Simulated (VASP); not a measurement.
# CmSb (R-3m) in VASP: notebook

Aim: see how the results for CmSb move with the level of theory and the settings. Levels: PBE, LDA. Tasks: single point.

Program: VASP 6.6.1. These are calculated values, not measurements. Logs are shortened: lines on timing, memory, paths and dates and some standing lists are left out, and cuts for length are marked.

### 1 The cell of the first run

The structure is trigonal, space group R-3m (No. 166). Conventional cell: a = 4.463 Å, b = 4.463 Å, c = 10.963 Å, α = 90.00°, β = 90.00°, γ = 120.00°. Within 4.2 Å of Cm (site symmetry -3m) lie 6 Sb at 3.16 Å. Within 4.2 Å of Sb (site symmetry -3m) lie 6 Cm at 3.16 Å.

### 2 Single point, PBE, collinear spin

INCAR

```
SYSTEM = CmSb
ALGO     = Normal         ! electronic algorithm
EDIFF    = 1E-7           ! SCF threshold, eV
ENCUT    = 520            ! plane-wave cutoff, eV
GGA      = PE             ! functional
ISIF     = 2              ! what is computed and relaxed
ISMEAR   = 0              ! smearing method
ISPIN    = 2              ! spin polarisation
LASPH    = .True.         ! aspherical terms in the spheres
LCHARG   = .False.        ! write CHGCAR
LMAXMIX  = 6              ! l up to which the mixer works
LORBIT   = 11             ! projections on sites
LREAL    = .False.        ! projectors in reciprocal space
LWAVE    = .False.        ! write WAVECAR
MAGMOM   = 7.47 0         ! initial moments
NBANDS   = 22             ! bands
NELM     = 150            ! most SCF steps
PREC     = Accurate       ! precision mode
SIGMA    = 0.05           ! smearing width, eV
```

KPOINTS

```
k-points
0
Gamma
  10 10 10
  0 0 0
```

POSCAR

```
CmSb
1.0
    2.2317106003      1.2884787158      3.6544312781
   -2.2317106003      1.2884787158      3.6544312781
    0.0000000000     -2.5769574317      3.6544312781
Cm Sb
1 1
Direct
    0.5000000000      0.5000000000      0.5000000000
    0.0000000000      0.0000000000      0.0000000000
```

Potentials or basis: VASP PAW PBE potentials, release 64 (Cm, Sb).

Command:

```bash
$ cat potpaw_PBE.64/Cm/POTCAR potpaw_PBE.64/Sb/POTCAR > POTCAR
$ mpirun -np 1 vasp_std > vasp.out
```

OUTCAR:

```text
SYSTEM = CmSb
   EDIFF = 1E-7
   ENCUT = 520
   GGA = PE
   ISIF = 2
   ISMEAR = 0
   ISPIN = 2
   LASPH = .True.
   LORBIT = 11
   LREAL = .False.
   NELM = 150
   PREC = Accurate

 ion  position               nearest neighbor table
   1  0.500  0.500  0.500-   2 3.16   2 3.16   2 3.16   2 3.16   2 3.16   2 3.16
   2  0.000  0.000  0.000-   1 3.16   1 3.16   1 3.16   1 3.16   1 3.16   1 3.16

  LATTYP: Found a trigonal (rhomboedric) cell.
 ALAT       =     4.4716414851
 COS(alpha) =     0.5018366250

  Lattice vectors:

 A1 = (   2.2317106003,   1.2884787158,   3.6544312781)
 A2 = (  -2.2317106003,   1.2884787158,   3.6544312781)
 A3 = (   0.0000000000,  -2.5769574317,   3.6544312781)

Analysis of symmetry for initial positions (statically):
=====================================================================
 Subroutine PRICEL returns:
 Original cell was already a primitive cell.

 Routine SETGRP: Setting up the symmetry group for a
 trigonal (rhombohedral) supercell.

 Subroutine GETGRP returns: Found 12 space group operations
 (whereof 12 operations were pure point group operations)
 out of a pool of 12 trial point group operations.

The static configuration has the point symmetry D_3d.

Analysis of symmetry for dynamics (positions and initial velocities):
=====================================================================
 Subroutine PRICEL returns:
 Original cell was already a primitive cell.

 Routine SETGRP: Setting up the symmetry group for a
 trigonal (rhombohedral) supercell.

 Subroutine GETGRP returns: Found 12 space group operations
 (whereof 12 operations were pure point group operations)
 out of a pool of 12 trial point group operations.

The dynamic configuration has the point symmetry D_3d.

Analysis of structural, dynamic, and magnetic symmetry:
=====================================================================
 Subroutine PRICEL returns:
 Original cell was already a primitive cell.

 Routine SETGRP: Setting up the symmetry group for a
 trigonal (rhombohedral) supercell.

 Subroutine GETGRP returns: Found 12 space group operations
 (whereof 12 operations were pure point group operations)
 out of a pool of 12 trial point group operations.

The overall configuration has the point symmetry D_3d.

 Subroutine INISYM returns: Found 12 space group operations
 (whereof 12 operations are pure point group operations),
 and found     1 'primitive' translations

----------------------------------------------------------------------------------------
[... 118 lines left out ...]
   GGA     = PE    functional components
   LHFCALC =     F    Hartree Fock is set to
   AEXX    =    0.0000 exact exchange contribution
   IVDW    =     0    specifies the selected vdW correction
   LEPSILON=     F    determine dielectric tensor
   LRPA    =     F    only Hartree local field effects (RPA)
 spin polarized calculation
 Gauss-broadening in eV      SIGMA  =   0.05
  energy-cutoff  :      520.00
  volume of cell :       63.05
 maximum number of plane-waves:      1719
 NGX is ok and might be reduce to    36
   NGX = 17   NGY = 17   NGZ = 17

 number of electron      23.0000000 magnetization       6.9874006

 Free energy of the ion-electron system (eV)
  ---------------------------------------------------
  ext. energy  EPLUGINS =         0.00000000
  ---------------------------------------------------
  free energy    TOTEN  =       -23.78844902 eV

  energy without entropy =      -23.78803384  energy(sigma->0) =      -23.78824143

 E-fermi :   7.6997     XC(G=0): -10.0227

 val. band max:        7.6964496984   @ k =   0.4000   0.4000  -0.0000
 cond. band min:       7.7056812290   @ k =  -0.4000  -0.4000   0.1000
 fundamental gap:      0.0092315306
 Fermi energy:         7.6996616883

 spin component 1

 k-point     1 :       0.0000    0.0000    0.0000
  band No.  band energies     occupation
      1     -44.5416      1.00000
      2     -14.3040      1.00000
      3     -14.3034      1.00000
      4     -14.3034      1.00000
      5      -2.2373      1.00000
      6       4.4867      1.00000
[... 589 lines left out ...]
     21      12.8776      0.00000
     22      16.4889      0.00000

 [... further k-points ...]

 spin component 2

 k-point     1 :       0.0000    0.0000    0.0000
  band No.  band energies     occupation
      1     -40.8181      1.00000
      2     -11.5900      1.00000
      3     -11.5890      1.00000
      4     -11.5890      1.00000
      5      -2.1596      1.00000
      6       7.1968      1.00000
[... 589 lines left out ...]
     21      13.9198      0.00000
     22      17.0691      0.00000

 [... further k-points ...]

------------------------ aborting loop because EDIFF is reached ----------------------------------------

  FORCE on cell =-STRESS in cart. coord.  units (eV):
  Direction    XX          YY          ZZ          XY          YZ          ZX
  --------------------------------------------------------------------------------------
  -------------------------------------------------------------------------------------
  Total       -0.1402575     -0.1402575     -0.1846926      0.0000000      0.0000000     -0.0000000
  in kB       -3.5641052     -3.5641052     -4.6932516      0.0000000      0.0000000     -0.0000000
  external PRESSURE =      -3.9404873 kB  Pullay stress =       0.0000000 kB

 VOLUME and BASIS-vectors are now :
 -----------------------------------------------------------------------------
  energy-cutoff  :      520.00
  volume of cell :       63.05
      direct lattice vectors                 reciprocal lattice vectors
     2.231710600  1.288478716  3.654431278     0.224043386  0.129351509  0.091213463
    -2.231710600  1.288478716  3.654431278    -0.224043386  0.129351509  0.091213463
     0.000000000 -2.576957432  3.654431278     0.000000000 -0.258703019  0.091213463

 POSITION                                       TOTAL-FORCE (eV/Angst)
 -----------------------------------------------------------------------------------
      0.00000     -0.00000      5.48165         0.000000      0.000000      0.000000
      0.00000      0.00000      0.00000        -0.000000     -0.000000     -0.000000
 -----------------------------------------------------------------------------------
    total drift:                               -0.000000     -0.000000      0.000000

  FREE ENERGIE OF THE ION-ELECTRON SYSTEM (eV)
  ---------------------------------------------------
  free  energy   TOTEN  =       -23.7884490234 eV

  energy  without entropy=      -23.7880338445  energy(sigma->0) =      -23.78824143

 total charge

# of ion       s       p       d       f       tot
--------------------------------------------------
    1        2.154   6.245   0.681   7.004  16.083
    2        1.118   1.423   0.015   0.000   2.556
--------------------------------------------------
tot          3.272   7.667   0.696   7.004  18.639

 magnetization (x)

# of ion       s       p       d       f       tot
--------------------------------------------------
    1        0.023  -0.113   0.158   6.682   6.750
    2       -0.010  -0.076   0.006   0.000  -0.080
--------------------------------------------------
tot          0.012  -0.190   0.165   6.682   6.670
```

Run time: 15 min. Hardware: 1 thread of AMD EPYC 7R13 (Zen 3), shared host; peak memory 0.43 GiB.

Results:

```yaml
Free_energy: -23.7884 eV
Pressure: -0.4 GPa
Band_gap_on_the_k_mesh: zero (filled and empty bands overlap)
Net_moment: 6.99 μB per cell
Site_moments: Cm +6.75; Sb -0.08 μB
Valence_electrons_inside_the_program's_atomic_spheres: Cm 16.08; Sb 2.56
```

Stress tensor (GPa, compression positive):
```
-0.36  0.00  0.00
 0.00 -0.36  0.00
 0.00  0.00 -0.47
```

Caveat: the magnetic or orbital state may not be the lowest; spin-orbit coupling is left out, which moves the levels of the heavy elements.

### 3 Single point, LDA, collinear spin

INCAR

```
  ALGO = Normal
  EDIFF = 1E-6
  ENCUT = 520
  ISIF = 2
  ISMEAR = 0
  ISPIN = 2
  LASPH = True
  LCHARG = False
  LMAXMIX = 6
  LORBIT = 11
  LREAL = False
  LWAVE = False
  MAGMOM = 7.47 0
  NBANDS = 22
  NELM = 150
  PREC = Accurate
  SIGMA = 0.05
```

KPOINTS

```
k-points
0
Gamma
  10 10 10
```

POSCAR

```
CmSb
1.0
    2.2309655769      1.2880485764      3.6532113005
   -2.2309655769      1.2880485764      3.6532113005
    0.0000000000     -2.5760971527      3.6532113005
Cm Sb
1 1
Direct
    0.5000000000      0.5000000000      0.5000000000
    0.0000000000      0.0000000000      0.0000000000
```

Potentials or basis: VASP PAW LDA potentials, release 64 (Cm, Sb).

Command:

```bash
$ cat potpaw_LDA.64/Cm/POTCAR potpaw_LDA.64/Sb/POTCAR > POTCAR
$ mpirun -np 1 vasp_std > vasp.out
```

Run time: 13 min. Hardware: 1 thread of Intel Xeon Platinum 8259CL at 2.50GHz (Skylake/Cascade Lake), shared host; peak memory 0.41 GiB.

The run converged. Its results:

| Property | Result |
| --- | --- |
| Free energy | -24.5992 eV |
| Pressure | -5.0 GPa |
| Band gap on the k mesh | zero (filled and empty bands overlap) |
| Net moment | 6.97 μB per cell |
| Site moments | Cm +6.64; Sb -0.05 μB |
| Valence electrons inside the program's atomic spheres | Cm 16.07; Sb 2.57 |

Stress tensor (GPa, compression positive):
```
-4.94  0.00  0.00
 0.00 -4.94  0.00
 0.00  0.00 -5.06
```

Levels at points of the mesh, in eV from the Fermi level:
Spin up:
| k point | band 12 | band 13 | band 14 | band 15 | band 16 | band 17 | band 18 | band 19 |
| --- | --- | --- | --- | --- | --- | --- | --- | --- |
| (0.00, 0.00, 0.00) | -2.69 | 0.84 | 0.86 | 0.86 | 1.15 | 1.16 | 1.16 | 1.65 |
| (0.50, 0.00, 0.00) | -2.68 | -2.67 | -2.06 | -2.05 | 2.94 | 2.99 | 3.00 | 3.68 |
| (0.50, 0.50, 0.00) | -2.71 | -2.38 | -0.75 | -0.16 | -0.14 | 1.72 | 2.66 | 3.85 |
| (0.50, 0.50, 0.50) | -2.68 | -2.67 | -2.04 | -2.04 | 2.94 | 2.98 | 2.98 | 3.70 |
Spin down:
```
           k point  band 6  band 7  band 8  band 9  band 10  band 11
(0.00, 0.00, 0.00)   -0.57   -0.56   -0.56    0.46     0.79     0.79
(0.50, 0.00, 0.00)   -4.23   -1.73   -1.71    0.43     0.54     0.54
(0.50, 0.50, 0.00)   -2.08   -0.88   -0.87   -0.19     0.58     0.61
(0.50, 0.50, 0.50)   -4.24   -1.71   -1.71    0.43     0.54     0.54
```

Caveat: the magnetic or orbital state may not be the lowest; the cell stands under tension; spin-orbit coupling is left out, which moves the levels of the heavy elements.

The gap in the log of VASP goes by the Fermi energy; the results here count the filled bands.